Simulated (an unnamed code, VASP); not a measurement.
Two plane-wave programs on EuAlIr

```
Eu Al Ir
1.0
     3.96580    0.00000    0.00000
     0.00000    3.96580    0.00000
     0.00000    0.00000    3.89865
Eu Al Ir
1 1 1
Direct
  0.50000 0.50000 0.00000
  0.00000 0.00000 0.00000
  0.00000 0.00000 0.50000
```

Alike in both runs: task relaxation of cell and atoms; functional PBE; k mesh 4 × 4 × 4; occupations gaussian, width 0.1 eV; collinear spin.

|  | VASP | unnamed code |
| --- | --- | --- |
| version | VASP 6.6.1 | unnamed code |
| potentials or method | VASP PAW PBE potentials, release 64 (Eu, Al, Ir), cutoff 600 eV | scalar-relativistic, plane waves, PAW |
| valence electrons in the cell | 29 | 37 |

|  | VASP | unnamed code | unnamed code less VASP |
| --- | --- | --- | --- |
| gap on the k mesh at the Fermi level, each at its own relaxed structure (eV) | none | none | - |
| net moment per atom (μB) | 2.26 | 2.26 | +0.004 |
| size of the moment on the site where the two differ most (μB) | 6.58 | 6.76 | +0.179 |
| relaxed volume (Å³/atom) | 27.86 | 27.83 | -0.022 |
| relaxed cell length with the largest relative difference (Å) | 4.556 | 4.553 | -0.0022 |

Site moments also hang on the region over which each program counts them. A gap of «none» marks a metal or a gap that the smearing closes. VASP's potentials hold 29 valence electrons a cell and the unnamed code's 37, so a difference there can come from the potentials and not from the codes.

The k mesh is coarse, so the values compare programs but aren't converged. Spin-orbit coupling is off throughout. Noted on VASP's run: the volume moved by over 15 %.

Cost of the runs:

- unnamed code: 53 s of wall time on 1 thread of an Intel Xeon Platinum 8259CL (Skylake/Cascade Lake), started by `dft run input.yaml --threads 1 --pin off --max-ram 2048MiB --backend cpu --events-out ev --progress --plain --runs-dir out`.

Each time is that of a single run on a shared host, so it is rough. The unnamed code's time covers its whole relaxation, of 9 steps. The unnamed code was a development build. These times show the scale of the cost.
